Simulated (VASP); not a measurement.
Set up this calculation in VASP 6.6.1, as the native input.

| Quantity | Value |
| --- | --- |
| Task | single point |
| Functional | PBE |
| Potentials or basis | VASP PAW PBE potentials, release 64 (Ba_sv, F) |
| Cutoff | 520 eV |
| k mesh | 2 × 4 × 4 |
| Occupations | fermi-dirac, width 0.1 eV |
| Spin | no spin polarisation |
| Dipole correction | no |
| Further INCAR settings | ALGO = Normal; EDIFF = 1e-06; NBANDS = 33 |

The structure of BaF2 lies in POSCAR:

```
BaF2
1.0
   -3.1321080000      6.2566140000      3.1575960000
    3.1431740000      0.0029920000      3.1626770000
    3.1346410000      3.1238100000      0.0115260000
Ba F
2 4
Direct
    0.9965282888      0.0392177963      0.9784000362
    0.4941285398      0.5090839410      0.0192285322
    0.1060724574      0.3026069386      0.3468703852
    0.6641098608      0.8536440388      0.1737803659
    0.3473668109      0.1809923111      0.6749720433
    0.8493336858      0.6827000547      0.7023763711
```

The input as run:

INCAR

```
SYSTEM = BaF2
  ALGO = Normal
  EDIFF = 1E-6
  ENCUT = 520
  GGA = PE
  ISIF = 2
  ISMEAR = -1
  LASPH = .TRUE.
  LCHARG = .FALSE.
  LREAL = .FALSE.
  LWAVE = .FALSE.
  NBANDS = 33
  NELM = 100
  PREC = Accurate
  SIGMA = 0.1
```

KPOINTS

```
k-points
0
G
  2 4 4
  0 0 0
```

Potentials or basis: VASP PAW PBE potentials, release 64 (Ba_sv, F).

Launch:

```console
$ cat potpaw_PBE.64/Ba_sv/POTCAR potpaw_PBE.64/F/POTCAR > POTCAR
$ mpirun -np 1 vasp_std > vasp.out
```

It gave:

The pressure is 5.4 GPa. The largest force is 2.791 eV/Å and the band gap on the k mesh is 5.47 eV, indirect (least direct gap 5.51 eV).

Caveat: the k points lie up to 0.43 Å⁻¹ apart; spin-orbit coupling is left out, which moves the levels of the heavy elements; forces of over 1 eV/Å act on the atoms, so gaps and moduli don't describe the material at rest.

It took 72 s on 1 thread of Intel(R) Xeon(R) Platinum 8488C (Sapphire Rapids) (shared host), peak memory 0.28 GiB.
